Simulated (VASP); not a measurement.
# V (Im-3m) in VASP: further runs

V is run at these levels: PBE, LDA, PBEsol, r2SCAN; tasks: single point, electric field gradients.

Program: VASP 6.6.1. These are calculated values, not measurements. Logs are shortened: lines on timing, memory, paths and dates and some standing lists are left out, and cuts for length are marked.

## (1) The cell of the first run

It takes space group Im-3m (No. 229, cubic). Conventional cell: a = 2.998 Å, b = 2.998 Å, c = 2.998 Å, α = 90.00°, β = 90.00°, γ = 90.00°. Within 3.4 Å of V (site symmetry m-3m) lie 14 V at 2.60 to 3.00 Å.

## (2) Single point, PBE

Contents of POSCAR:

```
V
1.0
   -1.4988666745      1.4988666745      1.4988666745
    1.4988666745     -1.4988666745      1.4988666745
    1.4988666745      1.4988666745     -1.4988666745
V
1
Direct
    0.0000000000      0.0000000000      0.0000000000
```

Contents of INCAR.step1:

```
SYSTEM = V
ALGO = Normal
EDIFF = 1E-7
ENCUT = 520
GGA = PE
ISIF = 2
ISMEAR = -1
LASPH = .True.
LCHARG = .True.
LMAXMIX = 4
LREAL = .False.
LWAVE = .False.
NBANDS = 12
NELM = 100
PREC = Accurate
SIGMA = 0.05
```

Contents of KPOINTS.step1:

```
k-points
0
Gamma
  16 16 16
  0 0 0
```

Contents of INCAR.step2:

```
SYSTEM = V
ALGO = Normal
EDIFF = 1E-7
ENCUT = 520
GGA = PE
ICHARG = 11
ISIF = 2
ISMEAR = -5
LASPH = .True.
LCHARG = .False.
LMAXMIX = 4
LORBIT = 11
LREAL = .False.
LWAVE = .False.
NEDOS = 1001
NELM = 100
PREC = Accurate
SIGMA = 0.05
```

Contents of KPOINTS.step2:

```
k-points
0
Gamma
  24 24 24
  0 0 0
```

Potentials or basis: VASP PAW PBE potentials, release 64 (V_sv).

Started as:

```console
$ cat potpaw_PBE.64/V_sv/POTCAR > POTCAR
$ cp INCAR.step1 INCAR
$ cp KPOINTS.step1 KPOINTS
$ mpirun -np 1 vasp_std > vasp.out
$ cp INCAR.step2 INCAR
$ cp KPOINTS.step2 KPOINTS
$ mpirun -np 1 vasp_std > vasp.out
```

OUTCAR:

```text
SYSTEM = V
   EDIFF = 1E-7
   ENCUT = 520
   GGA = PE
   ICHARG = 11
   ISIF = 2
   ISMEAR = -5
   LASPH = .True.
   LORBIT = 11
   LREAL = .False.
   NELM = 100
   PREC = Accurate

 ion  position               nearest neighbor table
   1  0.000  0.000  0.000-

  LATTYP: Found a body centered cubic cell.
 ALAT       =     2.9977333490

  Lattice vectors:

 A1 = (  -1.4988666745,   1.4988666745,   1.4988666745)
 A2 = (   1.4988666745,  -1.4988666745,   1.4988666745)
 A3 = (   1.4988666745,   1.4988666745,  -1.4988666745)

Analysis of symmetry for initial positions (statically):
=====================================================================
 Subroutine PRICEL returns:
 Original cell was already a primitive cell.

 Routine SETGRP: Setting up the symmetry group for a
 body centered cubic supercell.

 Subroutine GETGRP returns: Found 48 space group operations
 (whereof 48 operations were pure point group operations)
 out of a pool of 48 trial point group operations.

The static configuration has the point symmetry O_h .

Analysis of symmetry for dynamics (positions and initial velocities):
=====================================================================
 Subroutine PRICEL returns:
 Original cell was already a primitive cell.

 Routine SETGRP: Setting up the symmetry group for a
 body centered cubic supercell.

 Subroutine GETGRP returns: Found 48 space group operations
 (whereof 48 operations were pure point group operations)
 out of a pool of 48 trial point group operations.

The dynamic configuration has the point symmetry O_h .

 Subroutine INISYM returns: Found 48 space group operations
 (whereof 48 operations are pure point group operations),
 and found     1 'primitive' translations

----------------------------------------------------------------------------------------

                                     Primitive cell

  volume of cell :      13.4694

  direct lattice vectors                    reciprocal lattice vectors
    -1.498866675  1.498866675  1.498866675     0.000000000  0.333585374  0.333585374
     1.498866675 -1.498866675  1.498866675     0.333585374  0.000000000  0.333585374
     1.498866675  1.498866675 -1.498866675     0.333585374  0.333585374  0.000000000

  length of vectors
[... 87 lines left out ...]
   NFREE  =      0    steps in history (QN), initial steepest desc. (CG)
   ISIF   =      2    stress and relaxation
   ISYM   =      2    0-nonsym 1-usesym 2-fastsym
   POTIM  = 0.5000    time-step for ionic-motion
   TEBEG  =    0.0;   TEEND  =   0.0 temperature during run
   PSTRESS=    0.0 pullay stress
   NELECT =      13.0000    total number of electrons
   NUPDOWN=      -1.0000    fix difference up-down
   EMIN   =  10.00;   EMAX   =-10.00  energy-range for DOS
   EFERMI =   0.00;   METHOD = LEGACY
   ISMEAR =    -5;   SIGMA  =   0.05  broadening in eV -4-tet -1-fermi 0-gaus
   EFERMI_NEDOS =   21; number of points for ismear=-14 and -15
   IALGO  =     38    algorithm
   IMIX   =      4    mixing-type and parameters
     AMIX     =   0.40;   BMIX     =  1.00
     AMIX_MAG =   1.60;   BMIX_MAG =  1.00
  volume/ion in A,a.u.               =      13.47        90.90
  Fermi-wavevector in a.u.,A,eV,Ry     =   1.617855  3.057303 35.612638  2.617455
  Thomas-Fermi vector in A             =   2.712212
   LORBIT       =     11    0 simple, 1 ext, 2 COOP (PROOUT), +10 PAW based schemes
   GGA     = PE    functional components
   LHFCALC =     F    Hartree Fock is set to
   AEXX    =    0.0000 exact exchange contribution
   IVDW    =     0    specifies the selected vdW correction
   LEPSILON=     F    determine dielectric tensor
   LRPA    =     F    only Hartree local field effects (RPA)
 non-spin polarized calculation
 Fermi weights with tetrahedron method with Bloechl corrections
  energy-cutoff  :      520.00
  volume of cell :       13.47
 maximum number of plane-waves:       378

 number of electron      12.9999990 magnetization

 Free energy of the ion-electron system (eV)
  ---------------------------------------------------
  ext. energy  EPLUGINS =         0.00000000
  ---------------------------------------------------
  free energy    TOTEN  =        -8.99164366 eV

  energy without entropy =       -8.99164366  energy(sigma->0) =       -8.99164366

 E-fermi :   9.6976     XC(G=0): -12.9055

 val. band max:        9.7249288536   @ k =   0.3750   0.1667   0.0833
 cond. band min:       9.7143430923   @ k =  -0.2500   0.2500   0.1250
 fundamental gap:     -0.0105857613
 Fermi energy:         9.6976010497

 k-point     1 :       0.0000    0.0000    0.0000
  band No.  band energies     occupation
      1     -54.0181      2.00000
      2     -27.3186      2.00000
      3     -27.3186      2.00000
      4     -27.3186      2.00000
      5       3.1205      2.00000
      6      10.1154      0.00000
      7      10.1154      0.00000
      8      10.1154      0.00000
      9      12.1245      0.00000
     10      12.1245      0.00000
[... 287 lines left out ...]
 k-point    24 :       0.4583    0.0417    0.0000
  band No.  band energies     occupation
      1     -53.8204      2.00000
      2     -28.2084      2.00000
      3     -27.6026      2.00000
      4     -27.3317      2.00000
      5       6.5758      2.00000
      6       8.5894      2.00000
      7      11.1166      0.00000
      8      12.1149      0.00000
      9      12.5795      0.00000
     10      13.9097      0.00000

 [... further k-points ...]

------------------------ aborting loop because EDIFF is reached ----------------------------------------

  FORCE on cell =-STRESS in cart. coord.  units (eV):
  Direction    XX          YY          ZZ          XY          YZ          ZX
  --------------------------------------------------------------------------------------
  -------------------------------------------------------------------------------------
  Total        0.0101717      0.0101717      0.0101717      0.0000000      0.0000000      0.0000000
  in kB        1.2099145      1.2099145      1.2099145      0.0000000      0.0000000      0.0000000
  external PRESSURE =       1.2099145 kB  Pullay stress =       0.0000000 kB

 VOLUME and BASIS-vectors are now :
 -----------------------------------------------------------------------------
  energy-cutoff  :      520.00
  volume of cell :       13.47
      direct lattice vectors                 reciprocal lattice vectors
    -1.498866675  1.498866675  1.498866675     0.000000000  0.333585374  0.333585374
     1.498866675 -1.498866675  1.498866675     0.333585374  0.000000000  0.333585374
     1.498866675  1.498866675 -1.498866675     0.333585374  0.333585374  0.000000000

 POSITION                                       TOTAL-FORCE (eV/Angst)
 -----------------------------------------------------------------------------------
      0.00000      0.00000      0.00000         0.000000     -0.000000      0.000000
 -----------------------------------------------------------------------------------
    total drift:                                0.000000     -0.000000      0.000000

  FREE ENERGIE OF THE ION-ELECTRON SYSTEM (eV)
  ---------------------------------------------------
  free  energy   TOTEN  =        -8.9916436610 eV

  energy  without entropy=       -8.9916436610  energy(sigma->0) =       -8.99164366

 total charge

# of ion       s       p       d       tot
------------------------------------------
    1        2.341   6.222   3.087  11.651
```

OSZICAR.step1:

```text
N       E                     dE             d eps       ncg     rms          rms(c)
DAV:   1     0.920009556111E+02    0.92001E+02   -0.70863E+03  3496   0.119E+03
DAV:   2    -0.909546790016E+01   -0.10110E+03   -0.98320E+02  3552   0.334E+02
DAV:   3    -0.103864408901E+02   -0.12910E+01   -0.12869E+01  3856   0.439E+01
DAV:   4    -0.103930383607E+02   -0.65975E-02   -0.65974E-02  3776   0.334E+00
DAV:   5    -0.103931181562E+02   -0.79795E-04   -0.79795E-04  3800   0.347E-01    0.183E+01
DAV:   6    -0.902239600664E+01    0.13707E+01   -0.31465E+00  3604   0.295E+01    0.159E+00
DAV:   7    -0.900518487127E+01    0.17211E-01   -0.27890E-02  3604   0.211E+00    0.989E-01
DAV:   8    -0.899685936700E+01    0.83255E-02   -0.46460E-03  3756   0.103E+00    0.686E-02
DAV:   9    -0.899691962987E+01   -0.60263E-04   -0.16057E-04  3564   0.187E-01    0.408E-02
DAV:  10    -0.899692239429E+01   -0.27644E-05   -0.10451E-05  3712   0.492E-02    0.689E-03
DAV:  11    -0.899692270860E+01   -0.31431E-06   -0.10920E-06  3624   0.174E-02    0.626E-04
DAV:  12    -0.899692293851E+01   -0.22991E-06   -0.18525E-08  2000   0.228E-03    0.477E-04
DAV:  13    -0.899692307269E+01   -0.13418E-06   -0.37947E-09  1792   0.975E-04    0.866E-05
DAV:  14    -0.899692306784E+01    0.48531E-08   -0.44942E-10  1776   0.372E-04
   1 F= -.89969231E+01 E0= -.89886616E+01  d E =-.165229E-01
```

Run time: 90 s. Hardware: 1 thread of Intel Xeon 8259CL, shared host; peak memory 0.2 GiB.

Results:

| Item | Value |
| --- | --- |
| Valence electrons inside the program's atomic spheres | V 11.65 |

Levels at points of the mesh, in eV from the Fermi level:
```
           k point  band 4  band 5  band 6  band 7  band 8  band 9  band 10
(0.00, 0.00, 0.00)  -37.02   -6.58    0.42    0.42    0.42    2.43     2.43
(0.50, 0.00, 0.00)  -37.02   -3.16   -1.12    1.65    2.43    2.79     4.12
(0.50, 0.50, 0.50)  -37.63   -2.98   -2.98    3.73    3.73    3.73    10.21
```

## (3) Electric field gradients, LDA, collinear spin, ferromagnetic start

Contents of INCAR:

```
SYSTEM = V
PREC = Accurate ; ENCUT = 520
EDIFF = 1E-8 ; ISMEAR = -1
SIGMA = 0.05 ; LREAL = .FALSE.
LASPH = .TRUE. ; NELM = 150
ALGO = Normal ; ISIF = 2
LWAVE = .FALSE. ; LCHARG = .FALSE.
ISPIN = 2 ; MAGMOM = 1.5
LORBIT = 11 ; LMAXMIX = 4
GGA = CA ; LEFG = .TRUE.
NBANDS = 16
```

Contents of KPOINTS:

```
regular mesh
0
G
  16 16 16
  0 0 0
```

POSCAR is that of step 2.

Potentials or basis: VASP PAW LDA potentials, release 64 (V_sv).

Started as:

```console
$ cat potpaw_LDA.64/V_sv/POTCAR > POTCAR
$ mpirun -np 1 vasp_std > vasp.out
```

OUTCAR:

```text
SYSTEM = V
   PREC = Accurate
   ENCUT = 520
   EDIFF = 1E-8
   ISMEAR = -1
   LREAL = .FALSE.
   LASPH = .TRUE.
   NELM = 150
   ISIF = 2
   ISPIN = 2
   LORBIT = 11
   GGA = CA

 ion  position               nearest neighbor table
   1  0.000  0.000  0.000-

  LATTYP: Found a body centered cubic cell.
 ALAT       =     2.9977333490

  Lattice vectors:

 A1 = (  -1.4988666745,   1.4988666745,   1.4988666745)
 A2 = (   1.4988666745,  -1.4988666745,   1.4988666745)
 A3 = (   1.4988666745,   1.4988666745,  -1.4988666745)

Analysis of symmetry for initial positions (statically):
=====================================================================
 Subroutine PRICEL returns:
 Original cell was already a primitive cell.

 Routine SETGRP: Setting up the symmetry group for a
 body centered cubic supercell.

 Subroutine GETGRP returns: Found 48 space group operations
 (whereof 48 operations were pure point group operations)
 out of a pool of 48 trial point group operations.

The static configuration has the point symmetry O_h .

Analysis of symmetry for dynamics (positions and initial velocities):
=====================================================================
 Subroutine PRICEL returns:
 Original cell was already a primitive cell.

 Routine SETGRP: Setting up the symmetry group for a
 body centered cubic supercell.

 Subroutine GETGRP returns: Found 48 space group operations
 (whereof 48 operations were pure point group operations)
 out of a pool of 48 trial point group operations.

The dynamic configuration has the point symmetry O_h .

Analysis of structural, dynamic, and magnetic symmetry:
[... 634 lines left out ...]
      6       9.8692      0.00047
[... 435 lines left out ...]
      5       6.8462      1.00000
      6       8.5102      1.00000
[... 8 lines left out ...]
     15      36.7090      0.00000
     16      40.4652      0.00000

 [... further k-points ...]

------------------------ aborting loop because EDIFF is reached ----------------------------------------

  FORCE on cell =-STRESS in cart. coord.  units (eV):
  Direction    XX          YY          ZZ          XY          YZ          ZX
  --------------------------------------------------------------------------------------
  -------------------------------------------------------------------------------------
  Total       -1.0709546     -1.0709546     -1.0709546     -0.0000000      0.0000000     -0.0000000
  in kB     -127.3892126   -127.3892126   -127.3892126     -0.0000000      0.0000000     -0.0000000
  external PRESSURE =    -127.3892126 kB  Pullay stress =       0.0000000 kB

 VOLUME and BASIS-vectors are now :
 -----------------------------------------------------------------------------
  energy-cutoff  :      520.00
  volume of cell :       13.47
      direct lattice vectors                 reciprocal lattice vectors
    -1.498866675  1.498866675  1.498866675     0.000000000  0.333585374  0.333585374
     1.498866675 -1.498866675  1.498866675     0.333585374  0.000000000  0.333585374
     1.498866675  1.498866675 -1.498866675     0.333585374  0.333585374  0.000000000

 POSITION                                       TOTAL-FORCE (eV/Angst)
 -----------------------------------------------------------------------------------
      0.00000      0.00000      0.00000         0.000000      0.000000     -0.000000
 -----------------------------------------------------------------------------------
    total drift:                                0.000000      0.000000      0.000000

  FREE ENERGIE OF THE ION-ELECTRON SYSTEM (eV)
  ---------------------------------------------------
  free  energy   TOTEN  =        -9.9156195944 eV

  energy  without entropy=       -9.8990469043  energy(sigma->0) =       -9.90733325

 Electric field gradients (V/A^2)
---------------------------------------------------------------------
 ion       V_xx      V_yy      V_zz      V_xy      V_xz      V_yz
---------------------------------------------------------------------
   1      -0.000    -0.000     0.000     0.003     0.003     0.003
---------------------------------------------------------------------

 Electric field gradients after diagonalization (V/A^2)
 (convention: |V_zz| > |V_xx| > |V_yy|)
----------------------------------------------------------------------
 ion       V_xx      V_yy      V_zz     asymmetry (V_yy - V_xx)/ V_zz
----------------------------------------------------------------------
   1      -0.003    -0.003     0.005       0.000
----------------------------------------------------------------------

           NMR quadrupolar parameters

 Cq : quadrupolar parameter    Cq=e*Q*V_zz/h
 eta: asymmetry parameters     (V_yy - V_xx)/ V_zz
 Q  : nuclear electric quadrupole moment in mb (millibarn)
----------------------------------------------------------------------
 ion       Cq(MHz)       eta       Q (mb)
----------------------------------------------------------------------
   1       0.000       0.000       1.000
----------------------------------------------------------------------

 total charge

# of ion       s       p       d       tot
------------------------------------------
    1        2.344   6.217   3.115  11.676

 magnetization (x)

# of ion       s       p       d       tot
------------------------------------------
    1        0.000   0.000   0.000   0.000
```

OSZICAR:

```text
N       E                     dE             d eps       ncg     rms          rms(c)
DAV:   1     0.920563373849E+02    0.92056E+02   -0.64929E+03  9400   0.891E+02
DAV:   2    -0.951949950383E+01   -0.10158E+03   -0.97444E+02 10336   0.272E+02
DAV:   3    -0.110563247223E+02   -0.15368E+01   -0.15346E+01 10496   0.365E+01
DAV:   4    -0.110622672091E+02   -0.59425E-02   -0.59424E-02 11016   0.238E+00
DAV:   5    -0.110623186648E+02   -0.51456E-04   -0.51455E-04 10568   0.207E-01    0.194E+01
DAV:   6    -0.993041737856E+01    0.11319E+01   -0.15892E+00  9464   0.219E+01    0.223E+00
DAV:   7    -0.992179190068E+01    0.86255E-02   -0.50549E-02 10376   0.232E+00    0.158E+00
DAV:   8    -0.991870190544E+01    0.30900E-02   -0.45599E-03 10200   0.701E-01    0.864E-01
DAV:   9    -0.991540444581E+01    0.32975E-02   -0.17001E-03 10536   0.509E-01    0.193E-01
DAV:  10    -0.991560401717E+01   -0.19957E-03   -0.34347E-04 10552   0.174E-01    0.430E-02
DAV:  11    -0.991561614743E+01   -0.12130E-04   -0.11031E-05 10024   0.339E-02    0.183E-02
DAV:  12    -0.991561937895E+01   -0.32315E-05   -0.16093E-06 10368   0.138E-02    0.400E-03
DAV:  13    -0.991561959694E+01   -0.21799E-06   -0.87135E-08 10768   0.303E-03    0.958E-04
DAV:  14    -0.991561959443E+01    0.25052E-08   -0.11959E-09  5768   0.331E-04
   1 F= -.99156196E+01 E0= -.99073332E+01  d E =-.165727E-01  mag=    -0.0000
```

It took 88 s on 1 thread of Intel Xeon 8259CL, shared host; peak memory 0.16 GiB.

Results:

```
Free energy                                           : -9.9156 eV
Pressure                                              : -12.7 GPa
Net moment                                            : 0.00 μB per cell
Largest electric field gradient by atom               : under 0.05 V/Å² on every atom
Valence electrons inside the program's atomic spheres : V 11.68
```

Levels at points of the mesh, in eV from the Fermi level:
Spin up:
```
           k point  band 2  band 3  band 4  band 5  band 6  band 7  band 8  band 9  band 10  band 11
(0.00, 0.00, 0.00)  -36.67  -36.67  -36.67   -6.52    0.38    0.38    0.38    2.38     2.38    20.54
(0.50, 0.00, 0.00)  -37.60  -36.96  -36.67   -3.18   -1.16    1.74    2.38    2.73     4.12    10.18
(0.50, 0.50, 0.50)  -37.30  -37.30  -37.30   -3.02   -3.02    3.72    3.72    3.72    10.21    10.21
```
Spin down:
```tsv
k point	band 3	band 4	band 5	band 6	band 7	band 8	band 9	band 10
(0.00, 0.00, 0.00)	-36.67	-36.67	-6.52	0.38	0.38	0.38	2.38	2.38
(0.50, 0.00, 0.00)	-36.96	-36.67	-3.18	-1.16	1.74	2.38	2.73	4.12
(0.50, 0.50, 0.50)	-37.30	-37.30	-3.02	-3.02	3.72	3.72	3.72	10.21
```

Caveat: the cell stands under tension; the moments typed at the start vanished in this run.

(Part 1 of 2 ends here.)
